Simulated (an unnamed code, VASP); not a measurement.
Two plane-wave programs on NaInTe

```
CELL_PARAMETERS angstrom
4.77174 0.00000 0.00000
0.00000 4.77174 0.00000
0.00000 0.00000 5.82853
ATOMIC_POSITIONS crystal
Na 0.00000 0.00000 0.00000
In 0.50000 0.50000 0.50000
Te 0.00000 0.00000 0.50000
```

Alike in both runs: functional PBE; k mesh 10 × 10 × 8; occupations gaussian, width 0.1 eV; no spin polarisation.

The unnamed code relaxed the structure, and its values are those at the end. VASP's run is a single point on that final structure, the one shown.

|  | VASP | unnamed code |
| --- | --- | --- |
| version | VASP 6.6.1 | unnamed code |
| potentials or method | VASP PAW PBE potentials, release 64 (Na_pv, In_d, Te) | scalar-relativistic, plane waves, PAW |
| plane-wave cutoff (eV) | 520 | 420 |
| valence electrons in the cell | 26 | 38 |

```csv
,VASP,unnamed code,unnamed code less VASP
gap on the k mesh at the Fermi level (eV),none,none,-
pressure (GPa),0.0,0.0,+0.01
```

A gap of «none» marks a metal or a gap that the smearing closes. VASP's potentials hold 26 valence electrons a cell and the unnamed code's 38, so a difference there can come from the potentials and not from the codes.

Neither program's run includes spin-orbit coupling.

Cost of the runs:

- unnamed code: 45 s of wall time on 1 thread of an AMD EPYC 7R13 (Zen 3), started by `dft run input.yaml --threads 1 --pin off --max-ram 2560MiB --backend cpu --events-out ev --progress --plain --runs-dir out`.

Each time is that of a single run on a shared host, so it is rough. The unnamed code's time covers its whole relaxation, of 4 steps. The unnamed code was a development build. These times show the scale of the cost.
